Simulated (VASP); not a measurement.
# Li7CaNb8O24 (a cell with a defect) in VASP: further runs

Li7CaNb8O24 (a cell with a defect) is run at these levels: PBE, PBE0; tasks: relaxation of the atoms, single point.

Program: VASP 6.6.1. These are calculated values, not measurements. Logs are shortened: lines on timing, memory, paths and dates and some standing lists are left out, and cuts for length are marked.

## 1. The cell of the first run

The cell holds a defect, 40 atoms: a = 5.550 Å, b = 11.101 Å, c = 11.101 Å, α = 55.75°, β = 55.75°, γ = 55.75°.

## 2. Relaxation of the atoms, PBE

Input file INCAR:

```
ALGO     = Normal         # electronic algorithm
EDIFF    = 1E-7           # SCF threshold, eV
EDIFFG   = -0.03          # ionic threshold
ENCUT    = 650            # plane-wave cutoff, eV
GGA      = PE             # functional
GGA_COMPAT= False        
IBRION   = 2              # ionic algorithm
ISIF     = 2              # what is computed and relaxed
ISMEAR   = 0              # smearing method
ISYM     = -1           
LASPH    = True           # aspherical terms in the spheres
LCHARG   = False          # write CHGCAR
LREAL    = Auto         
LWAVE    = False          # write WAVECAR
NELECT   = 278.0        
NELM     = 120            # most SCF steps
NELMIN   = 4            
NSW      = 100            # ionic steps
PREC     = Accurate       # precision mode
SIGMA    = 0.01           # smearing width, eV
```

Input file KPOINTS:

```
explicit points
1
Reciprocal
  0.25000000   0.25000000   0.25000000 1
```

Input file POSCAR:

```
Li7CaNb8O24
1.0
    2.5949501400      1.4981951600      4.6722232500
   -5.1899002700      2.9963903200      9.3444465000
    0.0000000000     -5.9927806400      9.3444465000
Li Nb O Ca
7 8 24 1
Direct
    0.7183582900      0.3591791400      0.3591791400
    0.2183582900      0.1091791400      0.1091791400
    0.7183582900      0.3591791400      0.8591791400
    0.2183582900      0.1091791400      0.6091791400
    0.7183582900      0.8591791400      0.3591791400
    0.2183582900      0.6091791400      0.1091791400
    0.7183582900      0.8591791400      0.8591791400
    0.9994820100      0.4997410100      0.4997410100
    0.4994820100      0.2497410100      0.2497410100
    0.9994820100      0.4997410100      0.9997410100
    0.4994820100      0.2497410100      0.7497410100
    0.9994820100      0.9997410100      0.4997410100
    0.4994820100      0.7497410100      0.2497410100
    0.9994820100      0.9997410100      0.9997410100
    0.4994820100      0.7497410100      0.7497410100
    0.2789058900      0.3209637500      0.4447556600
    0.6419275000      0.4447556600      0.1394529400
    0.8895113200      0.1394529400      0.3209637500
    0.3895113200      0.0709637500      0.3894529400
    0.7789058900      0.1947556600      0.0709637500
    0.1419275000      0.3894529400      0.1947556600
    0.2789058900      0.3209637500      0.9447556600
    0.6419275000      0.4447556600      0.6394529400
    0.8895113200      0.1394529400      0.8209637500
    0.3895113200      0.0709637500      0.8894529400
    0.7789058900      0.1947556600      0.5709637500
    0.1419275000      0.3894529400      0.6947556600
    0.2789058900      0.8209637500      0.4447556600
    0.6419275000      0.9447556600      0.1394529400
    0.8895113200      0.6394529400      0.3209637500
    0.3895113200      0.5709637500      0.3894529400
    0.7789058900      0.6947556600      0.0709637500
    0.1419275000      0.8894529400      0.1947556600
    0.2789058900      0.8209637500      0.9447556600
    0.6419275000      0.9447556600      0.6394529400
    0.8895113200      0.6394529400      0.8209637500
    0.3895113200      0.5709637500      0.8894529400
    0.7789058900      0.6947556600      0.5709637500
    0.1419275000      0.8894529400      0.6947556600
    0.2183582900      0.6091791400      0.6091791400
```

Potentials or basis: VASP PAW PBE potentials, release 64 (Li_sv, Nb_sv, O, Ca_sv).

The run is started by

```bash
$ cat potpaw_PBE.64/Li_sv/POTCAR potpaw_PBE.64/Nb_sv/POTCAR potpaw_PBE.64/O/POTCAR potpaw_PBE.64/Ca_sv/POTCAR > POTCAR
$ mpirun -np 1 vasp_std > vasp.out
```

OUTCAR:

```text
EDIFF = 1E-7
   EDIFFG = -0.03
   ENCUT = 650
   GGA = PE
   IBRION = 2
   ISIF = 2
   ISMEAR = 0
   ISYM = -1
   LASPH = True
   LREAL = Auto
   NELECT = 278.0
   NELM = 120
   NELMIN = 4
   NSW = 100
   PREC = Accurate

 ion  position               nearest neighbor table
   1  0.718  0.359  0.359-  21 2.08  26 2.08  31 2.08  16 2.27  18 2.27  17 2.27
   2  0.218  0.109  0.109-  29 2.08  22 2.08  18 2.08  20 2.27  25 2.27  33 2.27
   3  0.718  0.359  0.859-  27 2.08  20 2.08  37 2.08  22 2.27  24 2.27  23 2.27
   4  0.218  0.109  0.609-  35 2.08  16 2.08  24 2.08  26 2.27  19 2.27  39 2.27
   5  0.718  0.859  0.359-  33 2.08  38 2.08  19 2.08  28 2.27  30 2.27  29 2.27
   6  0.218  0.609  0.109-  17 2.08  34 2.08  30 2.08  32 2.27  37 2.27  21 2.27
   7  0.718  0.859  0.859-  39 2.08  32 2.08  25 2.08  34 2.27  36 2.27  35 2.27
   8  0.999  0.500  0.500-  23 1.88  30 1.88  16 1.88  38 2.16  27 2.16  31 2.16  40 3.07
   9  0.499  0.250  0.250-  21 1.88  19 1.88  20 1.88  16 2.16  17 2.16  18 2.16
  10  0.999  0.500  1.000-  17 1.88  36 1.88  22 1.88  32 2.16  21 2.16  37 2.16
  11  0.499  0.250  0.750-  27 1.88  25 1.88  26 1.88  22 2.16  23 2.16  24 2.16  40 3.08
  12  0.999  1.000  0.500-  35 1.88  18 1.88  28 1.88  26 2.16  39 2.16  19 2.16
  13  0.499  0.750  0.250-  33 1.88  31 1.88  32 1.88  28 2.16  29 2.16  30 2.16  40 3.08
  14  0.999  1.000  1.000-  29 1.88  24 1.88  34 1.88  20 2.16  33 2.16  25 2.16
  15  0.499  0.750  0.750-  39 1.88  37 1.88  38 1.88  34 2.16  35 2.16  36 2.16  40 3.08
  16  0.279  0.321  0.445-   8 1.88   4 2.08   9 2.16   1 2.27
  17  0.642  0.445  0.139-  10 1.88   6 2.08   9 2.16   1 2.27
  18  0.890  0.139  0.321-  12 1.88   2 2.08   9 2.16   1 2.27
  19  0.390  0.071  0.389-   9 1.88   5 2.08  12 2.16   4 2.27
  20  0.779  0.195  0.071-   9 1.88   3 2.08  14 2.16   2 2.27
  21  0.142  0.389  0.195-   9 1.88   1 2.08  10 2.16   6 2.27
[... 16 lines left out ...]
  38  0.779  0.695  0.571-  15 1.88   5 2.08   8 2.16  40 2.27
  39  0.142  0.889  0.695-  15 1.88   7 2.08  12 2.16   4 2.27
  40  0.218  0.609  0.609-  23 2.08  28 2.08  36 2.08  38 2.27  31 2.27  27 2.27   8 3.07  11 3.08
                            13 3.08  15 3.08

IMPORTANT INFORMATION: All symmetrisations will be switched off!
NOSYMM: (Re-)initialisation of all symmetry stuff for point group C_1.

----------------------------------------------------------------------------------------

                                     Primitive cell

  volume of cell :     435.9455

  direct lattice vectors                    reciprocal lattice vectors
     2.594950140  1.498195160  4.672223250     0.192681930  0.111244964  0.071343623
    -5.189900270  2.996390320  9.344446500    -0.096340965  0.055622482  0.035671811
     0.000000000 -5.992780640  9.344446500     0.000000000 -0.111244964  0.035671811

  length of vectors
     5.550497731 11.100995458 11.100995459     0.233648626  0.116824313  0.116824313

  position of ions in fractional coordinates (direct lattice)
     0.718358290  0.359179140  0.359179140
     0.218358290  0.109179140  0.109179140
     0.718358290  0.359179140  0.859179140
     0.218358290  0.109179140  0.609179140
     0.718358290  0.859179140  0.359179140
     0.218358290  0.609179140  0.109179140
[... 32 lines left out ...]
     0.141927500  0.889452940  0.694755660
     0.218358290  0.609179140  0.609179140

  ion indices of the primitive-cell ions
   primitive index   ion index
                 1           1
                 2           2
                 3           3
                 4           4
                 5           5
                 6           6
[... 32 lines left out ...]
                39          39
                40          40

----------------------------------------------------------------------------------------

 KPOINTS: explicit points

Read explicit list of k-points.

 Found      1 k-points:

 Following reciprocal coordinates:
            Coordinates               Weight
  0.250000  0.250000  0.250000      1.000000
[... 36 lines left out ...]
 conjugate gradient relaxation of ions
 non-spin polarized calculation
 Gauss-broadening in eV      SIGMA  =   0.01
  energy-cutoff  :      650.00
  volume of cell :      435.95
 maximum number of plane-waves:     16398
 NGX is ok and might be reduce to    48

--------------------------------------- Ionic step        1  -------------------------------------------

 number of electron     277.9999975 magnetization

 Free energy of the ion-electron system (eV)
  ---------------------------------------------------
  ext. energy  EPLUGINS =         0.00000000
  ---------------------------------------------------
  free energy    TOTEN  =      -326.73077468 eV

  energy without entropy =     -326.73077468  energy(sigma->0) =     -326.73077468

------------------------ aborting loop because EDIFF is reached ----------------------------------------

  FORCE on cell =-STRESS in cart. coord.  units (eV):
  Direction    XX          YY          ZZ          XY          YZ          ZX
  --------------------------------------------------------------------------------------
  -------------------------------------------------------------------------------------
  Total        1.2860791      1.1352098     -4.0357058      0.0992861     -0.0554166     -0.1291880
  in kB        4.7265691      4.1720978    -14.8319363      0.3648940     -0.2036659     -0.4747888
  external PRESSURE =      -1.9777564 kB  Pullay stress =       0.0000000 kB
[... 203 lines left out ...]
  FREE ENERGIE OF THE ION-ELECTRON SYSTEM (eV)
  ---------------------------------------------------
  free  energy   TOTEN  =      -327.1454944980 eV

  energy  without entropy=     -327.1454944980  energy(sigma->0) =     -327.14549450

[... ionic steps 4 to 28 ...]

--------------------------------------- Ionic step       29  -------------------------------------------

 number of electron     278.0000005 magnetization

------------------------ aborting loop because EDIFF is reached ----------------------------------------

  FORCE on cell =-STRESS in cart. coord.  units (eV):
  Direction    XX          YY          ZZ          XY          YZ          ZX
  --------------------------------------------------------------------------------------
  -------------------------------------------------------------------------------------
  Total       -0.3986636      0.5777476     -7.3363024     -0.1585700      0.0587052      0.0302673
  in kB       -1.4651597      2.1233250    -26.9622152     -0.5827730      0.2157522      0.1112376
  external PRESSURE =      -8.7680166 kB  Pullay stress =       0.0000000 kB
[... 133 lines left out ...]
  energy  without entropy=     -327.7617654820  energy(sigma->0) =     -327.76176548

--------------------------------------- Ionic step       31  -------------------------------------------

 number of electron     278.0000005 magnetization

 Free energy of the ion-electron system (eV)
  ---------------------------------------------------
  ext. energy  EPLUGINS =         0.00000000
  ---------------------------------------------------
  free energy    TOTEN  =      -327.76177484 eV

  energy without entropy =     -327.76177484  energy(sigma->0) =     -327.76177484

 E-fermi :   3.7212     XC(G=0): -10.7716

 val. band max:        3.5066095121   @ k =   0.2500   0.2500   0.2500
 cond. band min:       7.0781003636   @ k =   0.2500   0.2500   0.2500
 fundamental gap:      3.5714908515
 Fermi energy:         3.7212031253

 k-point     1 :       0.2500    0.2500    0.2500
  band No.  band energies     occupation
      1     -50.7125      2.00000
      2     -50.7006      2.00000
      3     -50.6844      2.00000
      4     -50.6680      2.00000
      5     -50.6566      2.00000
      6     -50.6523      2.00000
[... 143 lines left out ...]
    150       8.0742      0.00000
    151       8.1395      0.00000
 [bands above 151 left out]

------------------------ aborting loop because EDIFF is reached ----------------------------------------

  FORCE on cell =-STRESS in cart. coord.  units (eV):
  Direction    XX          YY          ZZ          XY          YZ          ZX
  --------------------------------------------------------------------------------------
  -------------------------------------------------------------------------------------
  Total       -0.3921575      0.5709472     -7.3615113     -0.1619674      0.0653419      0.0224333
  in kB       -1.4412486      2.0983323    -27.0548623     -0.5952589      0.2401431      0.0824462
  external PRESSURE =      -8.7992595 kB  Pullay stress =       0.0000000 kB
[... 55 lines left out ...]
  FREE ENERGIE OF THE ION-ELECTRON SYSTEM (eV)
  ---------------------------------------------------
  free  energy   TOTEN  =      -327.7617748406 eV

  energy  without entropy=     -327.7617748406  energy(sigma->0) =     -327.76177484

 reached required accuracy - stopping structural energy minimisation
```

Run time: 3.4 h. Hardware: 1 thread of AMD EPYC 7R43 (Zen 3), shared host; peak memory 0.99 GiB.

Results:

```yaml
Free_energy: -327.7618 eV
Energy_gained_by_relaxing: 25.8 meV/atom
Ionic_steps: 31
Largest_force_after_relaxing: 0.027 eV/Å
```

Forces on the atoms (eV/Å):
```
Li   0.004 -0.004  0.011
Li   0.008 -0.010 -0.007
Li   0.004 -0.004  0.016
Li  -0.009 -0.001 -0.006
Li   0.003  0.006  0.012
Li   0.000  0.002 -0.004
Li  -0.002 -0.004  0.001
Nb   0.012  0.020  0.013
Nb  -0.006  0.014  0.002
Nb   0.002 -0.008  0.007
Nb   0.017 -0.004 -0.004
Nb  -0.009 -0.004 -0.007
Nb  -0.005  0.006 -0.004
Nb  -0.010 -0.017  0.002
Nb   0.004  0.002  0.004
O   -0.014  0.003  0.000
O   -0.001  0.000 -0.009
O   -0.006 -0.010 -0.003
O    0.010 -0.006 -0.003
O   -0.002 -0.005  0.000
O    0.004 -0.003  0.002
O   -0.006  0.021 -0.007
O    0.006 -0.002 -0.002
O   -0.004  0.015  0.007
O   -0.010  0.008  0.004
O   -0.016 -0.008  0.000
O   -0.001 -0.006 -0.007
O   -0.003 -0.008  0.005
O    0.009  0.009  0.011
O   -0.009 -0.011  0.002
O    0.003 -0.007 -0.005
O    0.011  0.007  0.002
O    0.008 -0.003 -0.013
O    0.010 -0.011  0.004
O    0.002  0.002  0.001
O    0.006  0.000  0.005
O    0.008  0.013 -0.008
O    0.002 -0.002 -0.012
O   -0.001  0.005 -0.007
Ca  -0.019  0.007 -0.003
```

Step by step:
```
step  energy change (eV)  largest force (eV/Å)  pressure (GPa)
   1              0.0000                2.2874           -0.20
   2              0.0062                3.6625            0.83
   3             -0.4147                1.5371            0.00
   4             -0.7753                0.7081           -0.47
   5             -0.7898                0.7568           -0.54
   6             -0.8691                0.5652           -0.63
   7             -0.8692                0.5689           -0.63
   8             -0.9263                0.3587           -0.64
   9             -0.9265                0.3940           -0.64
  10             -0.9706                0.2514           -0.66
  11             -0.9717                0.2815           -0.67
  12             -0.9849                0.3288           -0.70
  13             -0.9867                0.2081           -0.69
  14             -1.0017                0.1496           -0.70
  15             -1.0029                0.2380           -0.70
  16             -1.0145                0.1187           -0.78
  17             -1.0148                0.1465           -0.79
  18             -1.0209                0.1497           -0.87
  19             -1.0210                0.1303           -0.87
  20             -1.0248                0.1243           -0.89
  21             -1.0248                0.1094           -0.89
  22             -1.0274                0.0944           -0.87
  23             -1.0274                0.0960           -0.87
  24             -1.0292                0.0806           -0.85
  25             -1.0293                0.0611           -0.85
  26             -1.0301                0.0373           -0.86
  27             -1.0302                0.0549           -0.87
  28             -1.0307                0.0377           -0.88
  29             -1.0307                0.0357           -0.88
  30             -1.0310                0.0359           -0.88
  31             -1.0310                0.0268           -0.88
```

Final structure:
```yaml
crystal:
  lattice:
    - [2.59495, 1.49820, 4.67222]
    - [-5.18990, 2.99639, 9.34445]
    - [0.00000, -5.99278, 9.34445]
  atoms:
    - { symbol: Li, position: [0.71689, 0.36421, 0.36055] }
    - { symbol: Li, position: [0.21186, 0.11257, 0.10894] }
    - { symbol: Li, position: [0.73269, 0.36215, 0.85235] }
    - { symbol: Li, position: [0.22731, 0.11200, 0.60277] }
    - { symbol: Li, position: [0.70751, 0.85980, 0.36706] }
    - { symbol: Li, position: [0.21053, 0.60875, 0.11575] }
    - { symbol: Li, position: [0.71779, 0.85170, 0.86077] }
    - { symbol: Nb, position: [0.02526, 0.49670, 0.49430] }
    - { symbol: Nb, position: [0.50288, 0.24925, 0.24734] }
    - { symbol: Nb, position: [0.99187, 0.49242, 0.01248] }
    - { symbol: Nb, position: [0.51561, 0.23815, 0.75559] }
    - { symbol: Nb, position: [0.98373, 0.01294, 0.49560] }
    - { symbol: Nb, position: [0.49960, 0.76009, 0.24101] }
    - { symbol: Nb, position: [0.99820, 0.99994, 0.00054] }
    - { symbol: Nb, position: [0.47730, 0.75059, 0.75713] }
    - { symbol: O, position: [0.29439, 0.31817, 0.44168] }
    - { symbol: O, position: [0.62698, 0.44513, 0.14512] }
    - { symbol: O, position: [0.88916, 0.14476, 0.31280] }
    - { symbol: O, position: [0.38796, 0.07388, 0.38916] }
    - { symbol: O, position: [0.77755, 0.19546, 0.06699] }
    - { symbol: O, position: [0.13420, 0.39054, 0.19599] }
    - { symbol: O, position: [0.26898, 0.32204, 0.94207] }
    - { symbol: O, position: [0.68538, 0.42579, 0.64521] }
    - { symbol: O, position: [0.89893, 0.13404, 0.81828] }
    - { symbol: O, position: [0.39759, 0.06337, 0.88909] }
    - { symbol: O, position: [0.78644, 0.19332, 0.56758] }
    - { symbol: O, position: [0.16889, 0.38748, 0.69078] }
    - { symbol: O, position: [0.28791, 0.84001, 0.42623] }
    - { symbol: O, position: [0.63694, 0.94783, 0.13256] }
    - { symbol: O, position: [0.88254, 0.63753, 0.32657] }
    - { symbol: O, position: [0.38826, 0.57670, 0.38961] }
    - { symbol: O, position: [0.77986, 0.69406, 0.07154] }
    - { symbol: O, position: [0.13388, 0.89015, 0.19367] }
    - { symbol: O, position: [0.26421, 0.82053, 0.94527] }
    - { symbol: O, position: [0.64726, 0.94171, 0.63275] }
    - { symbol: O, position: [0.84801, 0.64074, 0.84114] }
    - { symbol: O, position: [0.37862, 0.56862, 0.88470] }
    - { symbol: O, position: [0.77161, 0.68919, 0.57932] }
    - { symbol: O, position: [0.13347, 0.88339, 0.69296] }
    - { symbol: Ca, position: [0.23740, 0.61708, 0.61950] }
```

Caveat: the cell carries a net charge on a neutralising background, which shifts energy and pressure; the cell is charged against a uniform background, so pressure and absolute levels hang on convention.

(Continued in part 2 of 2.)
